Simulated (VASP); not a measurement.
Input of a VASP 6.6.1 run:

File INCAR:

```
PREC = Accurate
ENCUT = 500
EDIFF = 1E-6
ISMEAR = -1
SIGMA = 0.5
LREAL = False
LASPH = True
NELM = 120
ALGO = Normal
ISIF = 2
LWAVE = False
LCHARG = False
GGA = PE
NBANDS = 69
GGA_COMPAT = False
```

File KPOINTS:

```
Automatic mesh
0
Gamma
  4 4 3
```

Contents of POSCAR:

```
TiB2
1.0
    4.5609795034      2.6332828021      0.0000000000
   -4.5609795536      2.6332827150      0.0000000000
    0.0000000000      0.0000000000      6.4878200240
Ti B
6 12
Direct
    0.0000000000      0.0000000000      0.0000000000
    0.3333333333      0.6666666667      0.0000000000
    0.6666666667      0.3333333333      0.0000000000
    0.0000000000      0.0000000000      0.5000000000
    0.3333333333      0.6666666667      0.5000000000
    0.6666666667      0.3333333333      0.5000000000
    0.0000000000      0.6666666667      0.2500000000
    0.3333333333      0.3333333334      0.2500000000
    0.6666666667      0.0000000000      0.2500000000
    0.0000000000      0.3333333333      0.2500000000
    0.3333333333      0.0000000000      0.2500000000
    0.6666666667      0.6666666666      0.2500000000
    0.0000000000      0.6666666667      0.7500000000
    0.3333333333      0.3333333334      0.7500000000
    0.6666666667      0.0000000000      0.7500000000
    0.0000000000      0.3333333333      0.7500000000
    0.3333333333      0.0000000000      0.7500000000
    0.6666666667      0.6666666666      0.7500000000
```

Potentials or basis: VASP PAW PBE potentials, release 64 (Ti_sv, B).

Launch:

```bash
$ cat potpaw_PBE.64/Ti_sv/POTCAR potpaw_PBE.64/B/POTCAR > POTCAR
$ mpirun -np 1 vasp_std > vasp.out
```

Problem. Estimate the band gap on the k mesh.

Solution. Zero (bands 54 and 55 overlap by 0.43 eV).

Problem. Predict the pressure.

Solution. 0.2 GPa.

Caveat: so wide a smearing shifts energies and pressures.

Cost: the PBE single point behind this (18 atoms in its input) took 3.7 min of wall time on one MPI rank of Intel Xeon (Emerald Rapids). The host was shared with other jobs, which can slow a run.
